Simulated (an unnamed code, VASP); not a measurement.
## One calculation of SiO, two programs

File INCAR:

```
SYSTEM = SiO
PREC     = Accurate       ! precision mode
ENCUT    = 520            ! plane-wave cutoff, eV
EDIFF    = 1E-7           ! SCF threshold, eV
ISMEAR   = 0              ! smearing method
SIGMA    = 0.1            ! smearing width, eV
LREAL    = .FALSE.        ! projectors in reciprocal space
LASPH    = .TRUE.         ! aspherical terms in the spheres
NELM     = 60             ! most SCF steps
ALGO     = Normal         ! electronic algorithm
ISIF     = 2              ! what is computed and relaxed
LWAVE    = .FALSE.        ! write WAVECAR
LCHARG   = .FALSE.        ! write CHGCAR
GGA      = PE             ! functional
NBANDS   = 30             ! bands
```

Contents of KPOINTS:

```
Automatic mesh
0
G
  4 4 4
  0 0 0
```

The input POSCAR:

```
SiO
1.0
    4.3584736334      0.0000000000      0.0000000000
    0.0000000000      4.3584736334      0.0000000000
    0.0000000000      0.0000000000      4.3584736334
Si O
4 4
Direct
    0.1340000000      0.1340000000      0.1340000000
    0.3660000000      0.8660000000      0.6340000000
    0.6340000000      0.3660000000      0.8660000000
    0.8660000000      0.6340000000      0.3660000000
    0.8445000000      0.8445000000      0.8445000000
    0.6555000000      0.1555000000      0.3445000000
    0.3445000000      0.6555000000      0.1555000000
    0.1555000000      0.3445000000      0.6555000000
```

Input for the unnamed code:

```yaml
crystal:
  lattice:
    - [4.3584736334, 0.0, 0.0]
    - [0.0, 4.3584736334, 0.0]
    - [0.0, 0.0, 4.3584736334]
  atoms:
    - { symbol: Si, position: [0.134, 0.134, 0.134] }
    - { symbol: Si, position: [0.366, 0.866, 0.634] }
    - { symbol: Si, position: [0.634, 0.366, 0.866] }
    - { symbol: Si, position: [0.866, 0.634, 0.366] }
    - { symbol: O, position: [0.8445, 0.8445, 0.8445] }
    - { symbol: O, position: [0.6555, 0.1555, 0.3445] }
    - { symbol: O, position: [0.3445, 0.6555, 0.1555] }
    - { symbol: O, position: [0.1555, 0.3445, 0.6555] }
basis:
  ecutwfc: 420
kpoints:
  mp_grid: { grid: [4, 4, 4] }
hamiltonian:
  xc: pbe
scf:
  occupations: { method: gaussian, width: 0.1 }
  lower_state_search: "off"
output:
  forces: true
  stress: true
  eigenvalues: true
```

Alike in both runs: task single point; functional PBE; k mesh 4 × 4 × 4; occupations gaussian, width 0.1 eV; no spin polarisation.

|  | VASP | unnamed code |
| --- | --- | --- |
| version | VASP 6.6.1 | unnamed code |
| potentials or method | VASP PAW PBE potentials, release 64 (Si, O) | scalar-relativistic, plane waves, PAW |
| plane-wave cutoff (eV) | 520 | 420 |
| valence electrons in the cell | 40 | 40 |

VASP gave:

* gap on the k mesh at the Fermi level (eV): none
* pressure (GPa): 2.6
* rms of the force components (eV/Å): 0.516

**Question.** Which values does the unnamed code return?

**Answer.** gap on the k mesh at the Fermi level (eV): none; pressure (GPa): 2.6; rms of the force components (eV/Å): 0.520.

Atom by atom the forces differ by 0.003 eV/Å (rms over components). A gap of «none» marks a metal or a gap that the smearing closes.

The k mesh is coarse, so the values compare programs but aren't converged.

Run times:

- unnamed code: 1.1 s of wall time on 1 thread of an Intel Xeon 6975P-C (Granite Rapids), started by `dft run input.yaml --threads 1 --pin off --max-ram 2560MiB --backend cpu --events-out ev --progress --plain --runs-dir out`.

Each time is that of a single run on a shared host, so it is rough. A time includes anything else that the run computed. The unnamed code was a development build.
